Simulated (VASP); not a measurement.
# Al2O3 (P1) in VASP: a series of runs

The runs below take Al2O3 through single point, with PBEsol.

Program: VASP 6.6.1. These are calculated values, not measurements. Logs are shortened: lines on timing, memory, paths and dates and some standing lists are left out, and cuts for length are marked.

## Step 1: The cell of the first run

The typed cell holds 20 atoms: a = 9.174 Å, b = 9.174 Å, c = 9.174 Å, α = 30.36°, β = 30.36°, γ = 30.36°.

## Step 2: Single point, PBEsol

The input, INCAR:

```
SYSTEM = Al2O3
ALGO = Normal
EDIFF = 1E-6
ENCUT = 520
GGA = PS
GGA_COMPAT = .False.
ISIF = 2
ISMEAR = -1
LASPH = .True.
LCHARG = .True.
LELF = .True.
LREAL = .False.
LVHAR = .True.
LWAVE = .False.
NBANDS = 64
NELM = 120
PREC = Accurate
SIGMA = 0.24
```

The input, KPOINTS:

```
k-points
0
Gamma
  4 4 4
  0 0 0
```

The input, POSCAR:

```
Al2O3
1.0
   -2.4025140000     -1.3870920000      8.7441690000
    2.4025140000     -1.3870920000      8.7441690000
    0.0000000000      2.7741840000      8.7441690000
Al O
8 12
Direct
    0.1156007518      0.0541651056      0.0581002784
    0.1169856434      0.2033118833      0.2068652032
    0.3161133636      0.2955515687      0.3382023450
    0.3956577592      0.4683316333      0.4030492478
    0.5422433253      0.5618061665      0.6234331312
    0.6922086294      0.6372245586      0.6970143796
    0.7633801872      0.8900391786      0.8189596562
    0.9783993873      0.8859545566      0.9278153291
    0.9603214369      0.2542277367      0.6555770786
    0.1698546127      0.8861459642      0.5833318742
    0.3491986732      0.5725064250      0.9513030744
    0.6520070393      0.8850545886      0.3404409684
    0.8521988818      0.5945104771      0.1856470148
    0.5109691597      0.2187336097      0.9092637236
    0.4098341050      0.8437961964      0.1253343549
    0.6858111018      0.3209433008      0.1024304725
    0.7814834243      0.1791560290      0.4428672722
    0.1042917516      0.4236239178      0.8294574555
    0.3548980838      0.0771889841      0.6826672330
    0.0506874814      0.7097054934      0.3770964767
```

Potentials or basis: VASP PAW PBE potentials, release 64 (Al, O).

The run is started by

```
$ cat potpaw_PBE.64/Al/POTCAR potpaw_PBE.64/O/POTCAR > POTCAR
$ mpirun -np 1 vasp_std > vasp.out
```

OUTCAR:

```text
SYSTEM = Al2O3
   EDIFF = 1E-6
   ENCUT = 520
   GGA = PS
   ISIF = 2
   ISMEAR = -1
   LASPH = .True.
   LREAL = .False.
   NELM = 120
   PREC = Accurate

 ion  position               nearest neighbor table
   1  0.116  0.054  0.058-  20 1.78  15 1.79  19 1.80  18 1.84  16 2.00  17 2.33   4 2.52   2 2.65
                             4 2.82   4 3.07   7 3.19   6 3.21   6 3.23
   2  0.117  0.203  0.207-  17 1.75  13 1.84  14 1.93  10 1.93  15 2.04  18 2.07   1 2.65   7 2.67
                             7 2.81   7 2.97   5 3.20   5 3.23
   3  0.316  0.296  0.338-  11 1.75   9 1.76  12 1.90  19 1.98  16 2.02  20 2.32   6 2.78   4 2.79
                             6 2.86   6 2.92   8 3.01   8 3.02   8 3.28   5 3.30
   4  0.396  0.468  0.403-  20 1.81  15 1.85  18 1.92  17 2.01  16 2.02  19 2.09   1 2.52   3 2.79
                             1 2.82   1 3.07   7 3.24   7 3.26   6 3.35   6 3.36
   5  0.542  0.562  0.623-  14 1.70  11 1.79  10 1.84  12 1.98  13 2.00   9 2.14   8 2.50   6 2.62
                             8 2.97   8 3.05   2 3.20   2 3.23   3 3.30   7 3.31
   6  0.692  0.637  0.697-  16 1.88  20 1.90  12 1.95  11 1.97  19 2.03   9 2.08   5 2.62   3 2.78
                             3 2.86   3 2.92   1 3.21   1 3.23   8 3.35   4 3.35   4 3.36
   7  0.763  0.890  0.819-  17 1.72  15 1.78  14 2.02  13 2.12  10 2.14  18 2.19   2 2.67   2 2.81
                             8 2.85   2 2.97   1 3.19   4 3.24   4 3.26   5 3.31
   8  0.978  0.886  0.928-   9 1.69  11 1.79  10 1.87  12 1.93  13 1.95  14 2.35   5 2.50   7 2.85
                             5 2.97   3 3.01   3 3.02   5 3.05   3 3.28   6 3.35
   9  0.960  0.254  0.656-   8 1.69   3 1.76   6 2.08   5 2.14
  10  0.170  0.886  0.583-   5 1.84   8 1.87   2 1.93   7 2.14
  11  0.349  0.573  0.951-   3 1.75   8 1.79   5 1.79   6 1.97
  12  0.652  0.885  0.340-   3 1.90   8 1.93   6 1.95   5 1.98
  13  0.852  0.595  0.186-   2 1.84   8 1.95   5 2.00   7 2.12
  14  0.511  0.219  0.909-   5 1.70   2 1.93   7 2.02   8 2.35
  15  0.410  0.844  0.125-   7 1.78   1 1.79   4 1.85   2 2.04
  16  0.686  0.321  0.102-   6 1.88   1 2.00   3 2.02   4 2.02
  17  0.781  0.179  0.443-   7 1.72   2 1.75   4 2.01   1 2.33
  18  0.104  0.424  0.829-   1 1.84   4 1.92   2 2.07   7 2.19
  19  0.355  0.077  0.683-   1 1.80   3 1.98   6 2.03   4 2.09
  20  0.051  0.710  0.377-   1 1.78   4 1.81   6 1.90   3 2.32

  LATTYP: Found a trigonal (rhomboedric) cell.
 ALAT       =     9.1736900557
 COS(alpha) =     0.8628253932

  Lattice vectors:

 A1 = (  -2.4025140000,  -1.3870920000,   8.7441690000)
 A2 = (   2.4025140000,  -1.3870920000,   8.7441690000)
 A3 = (   0.0000000000,   2.7741840000,   8.7441690000)

Analysis of symmetry for initial positions (statically):
=====================================================================
 Subroutine PRICEL returns:
 Original cell was already a primitive cell.

 Routine SETGRP: Setting up the symmetry group for a
 trigonal (rhombohedral) supercell.

 Subroutine GETGRP returns: Found  1 space group operations
 (whereof  1 operations were pure point group operations)
 out of a pool of 12 trial point group operations.

The static configuration has the point symmetry C_1 .

Analysis of symmetry for dynamics (positions and initial velocities):
=====================================================================
 Subroutine PRICEL returns:
 Original cell was already a primitive cell.

 Routine SETGRP: Setting up the symmetry group for a
 trigonal (rhombohedral) supercell.

 Subroutine GETGRP returns: Found  1 space group operations
 (whereof  1 operations were pure point group operations)
 out of a pool of 12 trial point group operations.

The dynamic configuration has the point symmetry C_1 .

 Subroutine INISYM returns: Found  1 space group operations
 (whereof  1 operations are pure point group operations),
 and found     1 'primitive' translations

----------------------------------------------------------------------------------------

                                     Primitive cell

  volume of cell :     174.8401

  direct lattice vectors                    reciprocal lattice vectors
    -2.402514000 -1.387092000  8.744169000    -0.208115333 -0.120155452  0.038120642
     2.402514000 -1.387092000  8.744169000     0.208115333 -0.120155452  0.038120642
     0.000000000  2.774184000  8.744169000     0.000000000  0.240310905  0.038120642

  length of vectors
     9.173690056  9.173690056  9.173690008     0.243315654  0.243315654  0.243315668

  position of ions in fractional coordinates (direct lattice)
     0.115600752  0.054165106  0.058100278
     0.116985643  0.203311883  0.206865203
     0.316113364  0.295551569  0.338202345
     0.395657759  0.468331633  0.403049248
[... 51 lines left out ...]
    -0.052028833 -0.030038863  0.009530160     0.250000000 -0.000000000 -0.000000000
     0.052028833 -0.030038863  0.009530160    -0.000000000  0.250000000 -0.000000000
     0.000000000  0.060077726  0.009530160    -0.000000000 -0.000000000  0.250000000

  Length of vectors
     0.060828914  0.060828914  0.060828917

  Shift w.r.t. Gamma in fractional coordinates (k-lattice)
     0.000000000  0.000000000  0.000000000

 Subroutine IBZKPT returns following result:
 ===========================================

 Found     36 irreducible k-points:

 Following reciprocal coordinates:
            Coordinates               Weight
  0.000000  0.000000  0.000000      1.000000
  0.250000 -0.000000  0.000000      2.000000
 -0.000000  0.250000  0.000000      2.000000
  0.000000  0.000000  0.250000      2.000000
  0.500000 -0.000000  0.000000      1.000000
 -0.000000  0.500000  0.000000      1.000000
[... 16 lines left out ...]
  0.250000  0.250000  0.250000      2.000000
  0.500000  0.250000  0.250000      2.000000
 [... further k-points ...]
   k-points           NKPTS =     36   k-points in BZ     NKDIM =     36   number of bands    NBANDS=     64
   number of dos      NEDOS =    301   number of ions     NIONS =     20
   total plane-waves  NPLWV = 343000
   dimension x,y,z NGX =    70 NGY =   70 NGZ =   70
   dimension x,y,z NGXF=   140 NGYF=  140 NGZF=  140
   ions per type =               8  12
   NGX,Y,Z   is equivalent  to a cutoff of  12.69, 12.69, 12.69 a.u.
   NGXF,Y,Z  is equivalent  to a cutoff of  25.37, 25.37, 25.37 a.u.
 SYSTEM =  Al2O3
   PREC   = accura    normal or accurate (medium, high low for compatibility)
   ISTART =      0    job   : 0-new  1-cont  2-samecut
   ICHARG =      2    charge: 1-file 2-atom 10-const
   ISPIN  =      1    spin polarized calculation?
   LNONCOLLINEAR =      F non collinear calculations
   LSORBIT =      F    spin-orbit coupling
   LASPH  =      T    aspherical Exc in radial PAW
   ENCUT  =  520.0 eV  38.22 Ry    6.18 a.u.  17.06 17.06 17.06*2*pi/ulx,y,z
   NELM   =    120;   NELMIN=  2; NELMDL= -5     # of ELM steps
   EDIFF  = 0.1E-05   stopping-criterion for ELM
   LREAL  =      F    real-space projection
   EDIFFG = 0.1E-04   stopping-criterion for IOM
   NSW    =      0    number of steps for IOM
   IBRION =     -1    ionic relax: 0-MD 1-quasi-New 2-CG
   NFREE  =      0    steps in history (QN), initial steepest desc. (CG)
   ISIF   =      2    stress and relaxation
   ISYM   =      2    0-nonsym 1-usesym 2-fastsym
   POTIM  = 0.5000    time-step for ionic-motion
   TEBEG  =    0.0;   TEEND  =   0.0 temperature during run
   PSTRESS=    0.0 pullay stress
   NELECT =      96.0000    total number of electrons
   NUPDOWN=      -1.0000    fix difference up-down
   EMIN   =  10.00;   EMAX   =-10.00  energy-range for DOS
   EFERMI =   0.00;   METHOD = LEGACY
   ISMEAR =    -1;   SIGMA  =   0.24  broadening in eV -4-tet -1-fermi 0-gaus
   EFERMI_NEDOS =   21; number of points for ismear=-14 and -15
   IALGO  =     38    algorithm
   IMIX   =      4    mixing-type and parameters
     AMIX     =   0.40;   BMIX     =  1.00
     AMIX_MAG =   1.60;   BMIX_MAG =  1.00
  volume/ion in A,a.u.               =       8.74        58.99
  Fermi-wavevector in a.u.,A,eV,Ry     =   1.340556  2.533283 24.450894  1.797090
  Thomas-Fermi vector in A             =   2.468859
   LORBIT       =      0    0 simple, 1 ext, 2 COOP (PROOUT), +10 PAW based schemes
   GGA     = PS    functional components
   LHFCALC =     F    Hartree Fock is set to
   AEXX    =    0.0000 exact exchange contribution
   IVDW    =     0    specifies the selected vdW correction
   LEPSILON=     F    determine dielectric tensor
   LRPA    =     F    only Hartree local field effects (RPA)
 non-spin polarized calculation
  energy-cutoff  :      520.00
  volume of cell :      174.84
 maximum number of plane-waves:      4727
 NGX is ok and might be reduce to    70
   NGX = 35   NGY = 35   NGZ = 35

 number of electron      96.0000001 magnetization

 Free energy of the ion-electron system (eV)
  ---------------------------------------------------
  ext. energy  EPLUGINS =         0.00000000
  ---------------------------------------------------
  free energy    TOTEN  =      -153.01030114 eV

  energy without entropy =     -153.01022444  energy(sigma->0) =     -153.01026279

 E-fermi :   9.0752     XC(G=0): -11.7881

 val. band max:        6.2533924254   @ k =   0.5000   0.5000   0.5000
 cond. band min:      11.0841088740   @ k =   0.0000   0.0000   0.0000
 fundamental gap:      4.8307164486
 Fermi energy:         9.0752034449

 k-point     1 :       0.0000    0.0000    0.0000
  band No.  band energies     occupation
      1     -13.6795      2.00000
      2     -12.9916      2.00000
      3     -12.0531      2.00000
      4     -11.7414      2.00000
      5     -11.3685      2.00000
      6     -10.9818      2.00000
[... 1501 lines left out ...]
     59      16.6862      0.00000
     60      16.8333      0.00000

 [... further k-points ...]

 [bands above 60 left out]

------------------------ aborting loop because EDIFF is reached ----------------------------------------

  FORCE on cell =-STRESS in cart. coord.  units (eV):
  Direction    XX          YY          ZZ          XY          YZ          ZX
  --------------------------------------------------------------------------------------
  -------------------------------------------------------------------------------------
  Total        4.4241063      6.2154867      3.9562074     -1.6787825     -1.5998382      0.7223857
  in kB       40.5410648     56.9566888     36.2533915    -15.3838147    -14.6603949      6.6197061
  external PRESSURE =      44.5837150 kB  Pullay stress =       0.0000000 kB

 VOLUME and BASIS-vectors are now :
 -----------------------------------------------------------------------------
  energy-cutoff  :      520.00
  volume of cell :      174.84
      direct lattice vectors                 reciprocal lattice vectors
    -2.402514000 -1.387092000  8.744169000    -0.208115333 -0.120155452  0.038120642
     2.402514000 -1.387092000  8.744169000     0.208115333 -0.120155452  0.038120642
     0.000000000  2.774184000  8.744169000     0.000000000  0.240310905  0.038120642

 POSITION                                       TOTAL-FORCE (eV/Angst)
 -----------------------------------------------------------------------------------
     -0.14760     -0.07430      1.99250         3.726719     -0.587252     -1.773970
      0.20740      0.12960      4.60960        -0.662868     -2.309858      2.263140
     -0.04940      0.08980      8.30580        -3.060991      0.479172      2.110509
      0.17460     -0.08030     11.07920        -2.859159      1.904869      0.729700
      0.04700      0.19810     15.10540        -0.985872     -4.273815     -1.663531
     -0.13210      0.08960     17.71960         0.717464     -0.621775      1.053750
[... 12 lines left out ...]
     -0.66720      1.29450      9.74760        -1.505083      0.278960      0.109672
      1.58330     -0.00860      9.94640        -0.892076      0.794571     -1.242928
 -----------------------------------------------------------------------------------
    total drift:                                0.001199      0.000089     -0.000621

  FREE ENERGIE OF THE ION-ELECTRON SYSTEM (eV)
  ---------------------------------------------------
  free  energy   TOTEN  =      -153.0103011353 eV

  energy  without entropy=     -153.0102244377  energy(sigma->0) =     -153.01026279
```

Run time: 41 min. Hardware: 1 thread of Intel Xeon 8259CL, shared host; peak memory 0.81 GiB.

Results:

```yaml
Free_energy: -153.0103 eV
Pressure: 4.5 GPa
Largest_force: 4.691 eV/Å
Band_gap_on_the_k_mesh: 4.83 eV (least direct gap 4.84 eV)
```

Forces in eV/Å, atoms in the order of the input:
```
Al   3.727 -0.587 -1.774
Al  -0.663 -2.310  2.263
Al  -3.061  0.479  2.111
Al  -2.859  1.905  0.730
Al  -0.986 -4.274 -1.664
Al   0.717 -0.622  1.054
Al  -2.163  1.776  2.621
Al   1.790  3.647 -2.342
O    3.084 -1.925  1.596
O    0.350  0.028 -1.488
O    1.518 -0.343  1.376
O    0.093  0.632  0.197
O   -0.150  0.263 -0.181
O   -2.009  1.465 -2.903
O   -0.692  0.904 -0.348
O    1.785 -1.453  1.309
O    0.593  0.168 -2.879
O    1.323 -0.826  1.456
O   -1.505  0.279  0.110
O   -0.892  0.795 -1.243
```

Caveat: the cell stands under pressure; the PAW data sets were made with another functional, which shifts forces and pressure a little. A k mesh can miss the band edges.

[end of part 1 of 2]
